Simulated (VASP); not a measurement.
# TePb (Fm-3m) in VASP: a series of runs

Runs on TePb. Level: PBE. Tasks: single point.

All numbers are computed with VASP 6.6.1; they aren't measurements. Logs are shortened: lines on timing, memory, paths and dates and some standing lists are left out, and cuts for length are marked.

## (1) The cell of the first run

It takes space group Fm-3m (No. 225, cubic). Conventional cell: a = 6.700 Å, b = 6.700 Å, c = 6.700 Å, α = 90.00°, β = 90.00°, γ = 90.00°. Within 4.4 Å of Te (site symmetry m-3m) lie 6 Pb at 3.35 Å. Pb (site symmetry m-3m) has 6 Te at 3.35 Å within 4.4 Å.

## (2) Single point, PBE (37.60 Å³/atom)

The input, INCAR:

```
SYSTEM = TePb
  PREC = Accurate
  ENCUT = 500
  EDIFF = 1E-6
  ISMEAR = 0
  SIGMA = 0.02
  LREAL = .False.
  LASPH = .True.
  NELM = 120
  ALGO = Normal
  ISIF = 2
  LWAVE = .False.
  LCHARG = .False.
  GGA = PE
  NBANDS = 17
  GGA_COMPAT = .False.
```

The input, KPOINTS:

```
regular mesh
0
Gamma
  8 8 8
  0 0 0
```

The input, POSCAR:

```
TePb
1.0
    0.0000000000      3.3501511751      3.3501511751
    3.3501511751      0.0000000000      3.3501511751
    3.3501511751      3.3501511751      0.0000000000
Te Pb
1 1
Direct
    0.5000000000      0.5000000000      0.5000000000
    0.0000000000      0.0000000000      0.0000000000
```

Potentials or basis: VASP PAW PBE potentials, release 64 (Te, Pb_d).

Started as:

```
$ cat potpaw_PBE.64/Te/POTCAR potpaw_PBE.64/Pb_d/POTCAR > POTCAR
$ mpirun -np 1 vasp_std > vasp.out
```

OUTCAR:

```text
SYSTEM = TePb
   PREC = Accurate
   ENCUT = 500
   EDIFF = 1E-6
   ISMEAR = 0
   LREAL = .False.
   LASPH = .True.
   NELM = 120
   ISIF = 2
   GGA = PE

 ion  position               nearest neighbor table
   1  0.500  0.500  0.500-   2 3.35   2 3.35   2 3.35   2 3.35   2 3.35   2 3.35
   2  0.000  0.000  0.000-   1 3.35   1 3.35   1 3.35   1 3.35   1 3.35   1 3.35

  LATTYP: Found a face centered cubic cell.
 ALAT       =     6.7003023502

  Lattice vectors:

 A1 = (   0.0000000000,   3.3501511751,   3.3501511751)
 A2 = (   3.3501511751,   0.0000000000,   3.3501511751)
 A3 = (   3.3501511751,   3.3501511751,   0.0000000000)

Analysis of symmetry for initial positions (statically):
=====================================================================
 Subroutine PRICEL returns:
 Original cell was already a primitive cell.

 Routine SETGRP: Setting up the symmetry group for a
 face centered cubic supercell.

 Subroutine GETGRP returns: Found 48 space group operations
 (whereof 48 operations were pure point group operations)
 out of a pool of 48 trial point group operations.

The static configuration has the point symmetry O_h .

Analysis of symmetry for dynamics (positions and initial velocities):
=====================================================================
 Subroutine PRICEL returns:
 Original cell was already a primitive cell.

 Routine SETGRP: Setting up the symmetry group for a
 face centered cubic supercell.

 Subroutine GETGRP returns: Found 48 space group operations
 (whereof 48 operations were pure point group operations)
 out of a pool of 48 trial point group operations.

The dynamic configuration has the point symmetry O_h .

 Subroutine INISYM returns: Found 48 space group operations
 (whereof 48 operations are pure point group operations),
 and found     1 'primitive' translations

----------------------------------------------------------------------------------------

                                     Primitive cell

  volume of cell :      75.2009

  direct lattice vectors                    reciprocal lattice vectors
     0.000000000  3.350151175  3.350151175    -0.149246996  0.149246996  0.149246996
     3.350151175  0.000000000  3.350151175     0.149246996 -0.149246996  0.149246996
     3.350151175  3.350151175  0.000000000     0.149246996  0.149246996 -0.149246996

  length of vectors
     4.737829228  4.737829228  4.737829228     0.258503380  0.258503380  0.258503380

  position of ions in fractional coordinates (direct lattice)
     0.500000000  0.500000000  0.500000000
     0.000000000  0.000000000  0.000000000

  ion indices of the primitive-cell ions
   primitive index   ion index
                 1           1
                 2           2

----------------------------------------------------------------------------------------

 KPOINTS: regular mesh

Automatic generation of k-mesh.
 Grid dimensions read from file:
 generate k-points for:    8    8    8

 Generating k-lattice:

  Cartesian coordinates                     Fractional coordinates (reciprocal lattice)
    -0.018655875  0.018655875  0.018655875     0.125000000  0.000000000  0.000000000
     0.018655875 -0.018655875  0.018655875     0.000000000  0.125000000  0.000000000
     0.018655875  0.018655875 -0.018655875     0.000000000  0.000000000  0.125000000

  Length of vectors
     0.032312923  0.032312923  0.032312923

  Shift w.r.t. Gamma in fractional coordinates (k-lattice)
     0.000000000  0.000000000  0.000000000

 Subroutine IBZKPT returns following result:
 ===========================================

 Found     29 irreducible k-points:

 Following reciprocal coordinates:
            Coordinates               Weight
  0.000000  0.000000  0.000000      1.000000
  0.125000  0.000000  0.000000      8.000000
  0.250000  0.000000  0.000000      8.000000
  0.375000  0.000000  0.000000      8.000000
  0.500000  0.000000  0.000000      4.000000
  0.125000  0.125000  0.000000      6.000000
[... 16 lines left out ...]
  0.500000  0.250000  0.125000     48.000000
 -0.375000  0.250000  0.125000     24.000000
 [... further k-points ...]
   k-points           NKPTS =     29   k-points in BZ     NKDIM =     29   number of bands    NBANDS=     17
   number of dos      NEDOS =    301   number of ions     NIONS =      2
   total plane-waves  NPLWV =  46656
   dimension x,y,z NGX =    36 NGY =   36 NGZ =   36
   dimension x,y,z NGXF=    72 NGYF=   72 NGZF=   72
   ions per type =               1   1
   NGX,Y,Z   is equivalent  to a cutoff of  12.63, 12.63, 12.63 a.u.
   NGXF,Y,Z  is equivalent  to a cutoff of  25.26, 25.26, 25.26 a.u.
 SYSTEM =  TePb
   PREC   = accura    normal or accurate (medium, high low for compatibility)
   ISTART =      0    job   : 0-new  1-cont  2-samecut
   ICHARG =      2    charge: 1-file 2-atom 10-const
   ISPIN  =      1    spin polarized calculation?
   LNONCOLLINEAR =      F non collinear calculations
   LSORBIT =      F    spin-orbit coupling
   LASPH  =      T    aspherical Exc in radial PAW
   ENCUT  =  500.0 eV  36.75 Ry    6.06 a.u.   8.64  8.64  8.64*2*pi/ulx,y,z
   NELM   =    120;   NELMIN=  2; NELMDL= -5     # of ELM steps
   EDIFF  = 0.1E-05   stopping-criterion for ELM
   LREAL  =      F    real-space projection
   EDIFFG = 0.1E-04   stopping-criterion for IOM
   NSW    =      0    number of steps for IOM
   IBRION =     -1    ionic relax: 0-MD 1-quasi-New 2-CG
   NFREE  =      0    steps in history (QN), initial steepest desc. (CG)
   ISIF   =      2    stress and relaxation
   ISYM   =      2    0-nonsym 1-usesym 2-fastsym
   POTIM  = 0.5000    time-step for ionic-motion
   TEBEG  =    0.0;   TEEND  =   0.0 temperature during run
   PSTRESS=    0.0 pullay stress
   NELECT =      20.0000    total number of electrons
   NUPDOWN=      -1.0000    fix difference up-down
   EMIN   =  10.00;   EMAX   =-10.00  energy-range for DOS
   EFERMI =   0.00;   METHOD = LEGACY
   ISMEAR =     0;   SIGMA  =   0.02  broadening in eV -4-tet -1-fermi 0-gaus
   EFERMI_NEDOS =   21; number of points for ismear=-14 and -15
   IALGO  =     38    algorithm
   IMIX   =      4    mixing-type and parameters
     AMIX     =   0.40;   BMIX     =  1.00
     AMIX_MAG =   1.60;   BMIX_MAG =  1.00
  volume/ion in A,a.u.               =      37.60       253.74
  Fermi-wavevector in a.u.,A,eV,Ry     =   1.052795  1.989494 15.080385  1.108377
  Thomas-Fermi vector in A             =   2.187891
   LORBIT       =      0    0 simple, 1 ext, 2 COOP (PROOUT), +10 PAW based schemes
   GGA     = PE    functional components
   LHFCALC =     F    Hartree Fock is set to
   AEXX    =    0.0000 exact exchange contribution
   IVDW    =     0    specifies the selected vdW correction
   LEPSILON=     F    determine dielectric tensor
   LRPA    =     F    only Hartree local field effects (RPA)
 non-spin polarized calculation
 Gauss-broadening in eV      SIGMA  =   0.02
  energy-cutoff  :      500.00
  volume of cell :       75.20
 maximum number of plane-waves:      1926
   NGX = 17   NGY = 17   NGZ = 17

 number of electron      19.9999999 magnetization

 Free energy of the ion-electron system (eV)
  ---------------------------------------------------
  ext. energy  EPLUGINS =         0.00000000
  ---------------------------------------------------
  free energy    TOTEN  =        -7.49456766 eV

  energy without entropy =       -7.49456766  energy(sigma->0) =       -7.49456766

 E-fermi :   4.4305     XC(G=0):  -8.8198

 val. band max:        4.2921586659   @ k =   0.5000   0.0000   0.0000
 cond. band min:       5.2193465552   @ k =   0.5000   0.0000   0.0000
 fundamental gap:      0.9271878893
 Fermi energy:         4.4304779242

 k-point     1 :       0.0000    0.0000    0.0000
  band No.  band energies     occupation
      1     -12.2869      2.00000
      2     -12.2869      2.00000
      3     -12.2849      2.00000
      4     -12.2849      2.00000
      5     -12.2849      2.00000
      6      -6.8825      2.00000
[... 9 lines left out ...]
     16      10.3295      0.00000
     17      11.4675      0.00000

 k-point     2 :       0.1250    0.0000    0.0000
  band No.  band energies     occupation
      1     -12.2880      2.00000
      2     -12.2880      2.00000
      3     -12.2846      2.00000
      4     -12.2834      2.00000
      5     -12.2834      2.00000
      6      -6.7687      2.00000
[... 9 lines left out ...]
     16      10.5962      0.00000
     17      12.3741      0.00000

 k-point     3 :       0.2500    0.0000    0.0000
  band No.  band energies     occupation
      1     -12.2912      2.00000
      2     -12.2912      2.00000
      3     -12.2838      2.00000
      4     -12.2794      2.00000
      5     -12.2794      2.00000
      6      -6.4446      2.00000
[... 9 lines left out ...]
     16      11.3361      0.00000
     17      14.0651      0.00000

 k-point     4 :       0.3750    0.0000    0.0000
  band No.  band energies     occupation
      1     -12.2944      2.00000
      2     -12.2944      2.00000
      3     -12.2831      2.00000
      4     -12.2753      2.00000
      5     -12.2753      2.00000
      6      -5.9924      2.00000
[... 9 lines left out ...]
     16      12.4757      0.00000
     17      14.5445      0.00000

 k-point     5 :       0.5000    0.0000    0.0000
  band No.  band energies     occupation
      1     -12.2957      2.00000
      2     -12.2957      2.00000
      3     -12.2828      2.00000
      4     -12.2736      2.00000
      5     -12.2736      2.00000
      6      -5.7157      2.00000
[... 9 lines left out ...]
     16      13.5618      0.00000
     17      13.5618      0.00000

 k-point     6 :       0.1250    0.1250    0.0000
  band No.  band energies     occupation
      1     -12.2904      2.00000
      2     -12.2859      2.00000
      3     -12.2858      2.00000
      4     -12.2827      2.00000
      5     -12.2827      2.00000
      6      -6.7316      2.00000
[... 9 lines left out ...]
     16      11.0375      0.00000
     17      11.8840      0.00000

 k-point     7 :       0.2500    0.1250    0.0000
  band No.  band energies     occupation
      1     -12.2944      2.00000
      2     -12.2870      2.00000
      3     -12.2856      2.00000
      4     -12.2800      2.00000
      5     -12.2788      2.00000
      6      -6.4801      2.00000
[... 9 lines left out ...]
     16      11.8343      0.00000
     17      12.9143      0.00000

 k-point     8 :       0.3750    0.1250    0.0000
  band No.  band energies     occupation
      1     -12.2978      2.00000
      2     -12.2902      2.00000
      3     -12.2839      2.00000
      4     -12.2773      2.00000
      5     -12.2746      2.00000
      6      -6.0701      2.00000
[... 9 lines left out ...]
     16      12.9500      0.00000
     17      14.2314      0.00000
[... 203 lines left out ...]
      1     -12.3166      2.00000
      2     -12.2890      2.00000
      3     -12.2818      2.00000
      4     -12.2704      2.00000
      5     -12.2697      2.00000
      6      -5.5907      2.00000
[... 9 lines left out ...]
     16      14.4626      0.00000
     17      14.8131      0.00000

 k-point    20 :      -0.3750    0.3750    0.0000
  band No.  band energies     occupation
      1     -12.3120      2.00000
      2     -12.2855      2.00000
      3     -12.2850      2.00000
      4     -12.2729      2.00000
      5     -12.2709      2.00000
      6      -5.4819      2.00000
[... 9 lines left out ...]
     16      13.4482      0.00000
     17      14.9201      0.00000

 k-point    21 :       0.5000    0.5000    0.0000
  band No.  band energies     occupation
      1     -12.3207      2.00000
      2     -12.2908      2.00000
      3     -12.2799      2.00000
      4     -12.2687      2.00000
      5     -12.2687      2.00000
      6      -5.5603      2.00000
[... 9 lines left out ...]
     16      14.5458      0.00000
     17      15.1110      0.00000

 k-point    22 :       0.3750    0.2500    0.1250
  band No.  band energies     occupation
      1     -12.2989      2.00000
      2     -12.2876      2.00000
      3     -12.2854      2.00000
      4     -12.2772      2.00000
      5     -12.2760      2.00000
      6      -6.1872      2.00000
[... 9 lines left out ...]
     16      12.7595      0.00000
     17      13.2443      0.00000

 k-point    23 :       0.5000    0.2500    0.1250
  band No.  band energies     occupation
      1     -12.3018      2.00000
      2     -12.2899      2.00000
      3     -12.2830      2.00000
      4     -12.2760      2.00000
      5     -12.2736      2.00000
      6      -5.7992      2.00000
[... 9 lines left out ...]
     16      13.1489      0.00000
     17      14.0834      0.00000

 k-point    24 :      -0.3750    0.2500    0.1250
  band No.  band energies     occupation
      1     -12.3028      2.00000
      2     -12.2912      2.00000
      3     -12.2805      2.00000
      4     -12.2772      2.00000
      5     -12.2723      2.00000
      6      -5.5811      2.00000
[... 9 lines left out ...]
     16      14.0404      0.00000
     17      14.2759      0.00000

 [... further k-points ...]
[... 5 lines left out ...]
  --------------------------------------------------------------------------------------
  -------------------------------------------------------------------------------------
  Total       -0.9579044     -0.9579044     -0.9579044      0.0000000      0.0000000     -0.0000000
  in kB      -20.4084266    -20.4084266    -20.4084266      0.0000000      0.0000000     -0.0000000
  external PRESSURE =     -20.4084266 kB  Pullay stress =       0.0000000 kB

 VOLUME and BASIS-vectors are now :
 -----------------------------------------------------------------------------
  energy-cutoff  :      500.00
  volume of cell :       75.20
      direct lattice vectors                 reciprocal lattice vectors
     0.000000000  3.350151175  3.350151175    -0.149246996  0.149246996  0.149246996
     3.350151175  0.000000000  3.350151175     0.149246996 -0.149246996  0.149246996
     3.350151175  3.350151175  0.000000000     0.149246996  0.149246996 -0.149246996

 POSITION                                       TOTAL-FORCE (eV/Angst)
 -----------------------------------------------------------------------------------
      3.35015      3.35015      3.35015         0.000000      0.000000      0.000000
      0.00000      0.00000      0.00000         0.000000      0.000000     -0.000000
 -----------------------------------------------------------------------------------
    total drift:                               -0.000000      0.000000      0.000000

  FREE ENERGIE OF THE ION-ELECTRON SYSTEM (eV)
  ---------------------------------------------------
  free  energy   TOTEN  =        -7.4945676624 eV

  energy  without entropy=       -7.4945676624  energy(sigma->0) =       -7.49456766
```

Run time: 24 s. Hardware: 1 thread of Intel Xeon (Emerald Rapids), shared host; peak memory 0.22 GiB.

Results:

| Item | Value |
| --- | --- |
| Free energy | -7.4946 eV |
| Pressure | -2.0 GPa |
| Band gap on the k mesh | 0.93 eV |

Caveat: spin-orbit coupling is left out, which moves the levels of the heavy elements. A k mesh can miss the band edges.

## (3) Single point, PBE (33.34 Å³/atom)

This run uses another cell than the first one, of 33.34 Å³/atom.

The input, INCAR:

```
SYSTEM = TePb
PREC     = Accurate       ! precision mode
ENCUT    = 500            ! plane-wave cutoff, eV
EDIFF    = 1E-6           ! SCF threshold, eV
ISMEAR   = 0              ! smearing method
SIGMA    = 0.02           ! smearing width, eV
LREAL    = .False.        ! projectors in reciprocal space
LASPH    = .True.         ! aspherical terms in the spheres
NELM     = 120            ! most SCF steps
ALGO     = Normal         ! electronic algorithm
ISIF     = 2              ! what is computed and relaxed
LWAVE    = .False.        ! write WAVECAR
LCHARG   = .False.        ! write CHGCAR
GGA      = PE             ! functional
NBANDS   = 17             ! bands
GGA_COMPAT= .False.
```

The input, KPOINTS:

```
Automatic mesh
0
Gamma
  8 8 8
  0 0 0
```

The input, POSCAR:

```
TePb
1.0
    0.0000000000      3.2186350358      3.2186350358
    3.2186350358      0.0000000000      3.2186350358
    3.2186350358      3.2186350358      0.0000000000
Te Pb
1 1
Direct
    0.5000000000      0.5000000000      0.5000000000
    0.0000000000      0.0000000000      0.0000000000
```

Potentials or basis: VASP PAW PBE potentials, release 64 (Te, Pb_d).

Started as:

```
$ cat potpaw_PBE.64/Te/POTCAR potpaw_PBE.64/Pb_d/POTCAR > POTCAR
$ mpirun -np 1 vasp_std > vasp.out
```

Run time: 23 s. Hardware: 1 thread of Intel Xeon 8481C, shared host; peak memory 0.21 GiB.

It converged, with:

```yaml
Free_energy: -7.4897 eV
Pressure: 2.6 GPa
Band_gap_on_the_k_mesh: 0.71 eV
```

Levels at points of the mesh, in eV from the valence-band top:
```
           k point  band 8  band 9  band 10  band 11  band 12  band 13
(0.00, 0.00, 0.00)   -1.40   -1.40    -1.40     4.09     4.09     4.09
(0.50, 0.00, 0.00)   -0.93   -0.93     0.00     0.71     1.24     1.24
(0.50, 0.50, 0.00)   -4.59   -2.87    -2.87     3.24     5.51     5.51
```

Caveat: spin-orbit coupling is left out, which moves the levels of the heavy elements. A k mesh can miss the band edges.
